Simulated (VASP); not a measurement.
Ta:

```xyz
2
Lattice="0.0000 2.8999 2.8999 2.8999 0.0000 2.8999 2.8999 2.8999 0.0000" Properties=species:S:1:pos:R:3 pbc="T T T"
Ta    0.7250    0.7250    0.7250
Ta    5.0748    5.0748    5.0748
```

This isn't the form of Ta at room conditions, which is bcc.

```yaml
Program: VASP 6.6.1
Task: relaxation of cell and atoms
Functional: r2SCAN
Potentials_or_basis: VASP PAW PBE potentials, release 64 (Ta_sv_GW)
Cutoff: 550 eV
k_mesh: 9 × 9 × 9
Occupations: fermi-dirac, width 0.1 eV
Spin: no spin polarisation
```

At the start: pressure 10.6 GPa; volume 24.39 Å³/atom.

Question: How do energy, volume and symmetry change on relaxing?

Answer: Over 16 steps the energy falls by 94.8 meV/atom and the volume is 27.48 Å³/atom (+12.7 %); space group Fd-3m (No. 227, to 0.1 Å) before and after.

The path:
```csv
step,energy change (eV),largest force (eV/Å),pressure (GPa),volume (Å³)
1,0.0000,0.0000,10.58,48.77
2,-0.0565,0.0000,-6.57,61.04
3,-0.1896,0.0000,-0.11,55.08
4,-0.1896,0.0000,0.07,54.94
5,-0.1896,0.0000,0.07,54.94
6,-0.1896,0.0000,0.07,54.95
7,-0.1896,0.0000,0.07,54.95
8,-0.1896,0.0000,0.07,54.95
9,-0.1896,0.0000,0.07,54.95
10,-0.1896,0.0000,0.07,54.95
11,-0.1896,0.0000,0.07,54.95
12,-0.1896,0.0000,0.07,54.95
13,-0.1896,0.0000,0.07,54.95
14,-0.1896,0.0000,0.07,54.95
15,-0.1896,0.0000,0.06,54.95
16,-0.1896,0.0000,0.05,54.96
```

Final structure:
```cif
data_structure
_symmetry_space_group_name_H-M 'P 1'
_symmetry_Int_Tables_number 1
_cell_length_a 4.2677
_cell_length_b 4.2677
_cell_length_c 4.2677
_cell_angle_alpha 60.000
_cell_angle_beta 60.000
_cell_angle_gamma 60.000
_cell_volume 54.96
loop_
_atom_site_label
_atom_site_type_symbol
_atom_site_fract_x
_atom_site_fract_y
_atom_site_fract_z
_atom_site_occupancy
Ta1 Ta 0.12500 0.12500 0.12500 1
Ta2 Ta 0.87500 0.87500 0.87500 1
```

Caveat: the PAW data sets were made with another functional, which shifts forces and pressure a little.

Timing: the r2SCAN cell relaxation behind this (2 atoms in its input) took 21 min of wall time on one MPI rank of AMD EPYC 7R13 (Zen 3). The command was `mpirun -np 1 vasp_std > vasp.out`. The host was shared with other jobs.
